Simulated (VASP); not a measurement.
Here is a VASP 6.6.1 calculation.

The input INCAR:

```
ALGO = Fast
EDIFF = 1E-7
ENCUT = 520
GGA = PE
ISIF = 2
ISMEAR = 0
LASPH = T
LCHARG = F
LREAL = F
LWAVE = F
NBANDS = 12
NELM = 60
PREC = Accurate
SIGMA = 0.1
```

KPOINTS

```
k-points
0
Gamma
  14 10 10
```

File POSCAR:

```
Sb
1.0
    2.9238478988      0.0000000000      0.0028504982
    0.0000000000      4.1326384385      0.0000000000
   -0.0044873148      0.0000000000      4.6303857294
Sb
2
Direct
    0.0000000000      0.7500000000      0.7500000000
    1.0000000000      0.2500000000      0.2500000000
```

Potentials or basis: VASP PAW PBE potentials, release 64 (Sb).

Command:

```console
$ cat potpaw_PBE.64/Sb/POTCAR > POTCAR
$ mpirun -np 1 vasp_std > vasp.out
```

**Question.** What does it give for the pressure?

**Answer.** 5.0 GPa.

**Question.** Predict the band gap on the k mesh.

**Answer.** Zero (bands 5 and 6 overlap by 8.03 eV).

Stress tensor (GPa, compression positive):
```
12.24  0.00  0.01
 0.00  2.87  0.00
 0.01  0.00  0.00
```

Caveat: the cell differs from its parent crystal (biaxial strain in the a-b plane: -6.0 %, then relaxed in part); the stress differs along the axes, from 0 to 12 GPa; spin-orbit coupling is left out, which moves the levels of the heavy elements.

Run time: the PBE single point behind this (2 atoms in its input) took 2.1 min (wall time) on one MPI rank of virtual AMD Turin. The host was shared, so the time is rough.
